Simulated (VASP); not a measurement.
A run of VASP 6.6.1 is set up as follows.

Contents of INCAR:

```
PREC     = Accurate       # precision mode
ENCUT    = 600            # plane-wave cutoff, eV
EDIFF    = 1E-6           # SCF threshold, eV
ISMEAR   = 0              # smearing method
SIGMA    = 0.02           # smearing width, eV
LREAL    = False          # projectors in reciprocal space
LASPH    = True           # aspherical terms in the spheres
NELM     = 120            # most SCF steps
ALGO     = Normal         # electronic algorithm
ISIF     = 2              # what is computed and relaxed
LWAVE    = False          # write WAVECAR
LCHARG   = False          # write CHGCAR
GGA      = PE             # functional
NBANDS   = 15             # bands
GGA_COMPAT= False
```

Contents of KPOINTS:

```
Automatic mesh
0
Gamma
  8 8 8
```

POSCAR

```
CaO
1.0
    0.0000000000      2.4393162701      2.4393162701
    2.4393162701      0.0000000000      2.4393162701
    2.4393162701      2.4393162701      0.0000000000
Ca O
1 1
Direct
    0.0000000000      0.0000000000      0.0000000000
    0.5000000000      0.5000000000      0.5000000000
```

Potentials or basis: VASP PAW PBE potentials, release 64 (Ca_sv, O).

Run with:

```sh
$ cat potpaw_PBE.64/Ca_sv/POTCAR potpaw_PBE.64/O/POTCAR > POTCAR
$ mpirun -np 1 vasp_std > vasp.out
```

(1) What does it give for the band gap on the k mesh?

(2) Estimate the pressure.

## Answers

(1) 3.64 eV (least direct gap 4.03 eV).

(2) -2.6 GPa.

The PBE single point behind this (2 atoms in its input) took 17 s on one MPI rank of Intel Xeon 8481C. The host was shared with other jobs.
